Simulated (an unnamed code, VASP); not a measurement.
**C: VASP beside the unnamed code**

```
CELL_PARAMETERS angstrom
2.49214 0.00000 0.00000
-1.24607 2.15826 0.00000
0.00000 0.00000 11.67720
ATOMIC_POSITIONS crystal
C 0.00000 0.00000 0.18686
C 0.00000 0.00000 0.68686
C 0.00000 0.00000 0.31314
C 0.00000 0.00000 0.81314
C 0.33333 0.66667 0.52077
C 0.66667 0.33333 0.02077
C 0.33333 0.66667 0.97923
C 0.66667 0.33333 0.47923
C 0.33333 0.66667 0.64506
C 0.66667 0.33333 0.14506
C 0.33333 0.66667 0.85494
C 0.66667 0.33333 0.35494
```

Alike in both runs: task single point; functional LDA; k mesh 12 × 12 × 2; occupations gaussian, width 0.05 eV; no spin polarisation.

```csv
,VASP,unnamed code
version,VASP 6.6.1,unnamed code
potentials or method,"VASP PAW LDA potentials, release 64 (C), cutoff 520 eV","scalar-relativistic, plane waves, PAW"
valence electrons in the cell,48,48
```

|  | VASP | unnamed code | unnamed code less VASP |
| --- | --- | --- | --- |
| gap on the k mesh at the Fermi level (eV) | 4.02 | 4.04 | +0.015 |
| least direct gap on the mesh (eV) | 4.91 | 4.91 | +0.002 |
| rms of the force components (eV/Å) | 0.316 | 0.306 | -0.0091 |

LDA's correlation is that of Perdew and Zunger in VASP and of Perdew and Wang (1992) in the unnamed code. Atom by atom the forces differ by 0.009 eV/Å (rms over components).

Run times:

|  | VASP | unnamed code |
| --- | --- | --- |
| wall time | not given | 6.3 s |
| run on | 1 core | 2 threads |
| processor | Intel Xeon Platinum 8488C (Sapphire Rapids) | Arm Neoverse N1 |
| launch command | `mpirun -np 1 vasp_std > vasp.out` | `dft run input.yaml --threads 2 --pin off --max-ram 4096MiB --backend cpu --events-out ev --progress --plain --runs-dir out` |

Each time is that of a single run on a host shared with other jobs, which can slow it. A time includes anything else that the run computed. The unnamed code was a development build. These times show the scale of the cost.
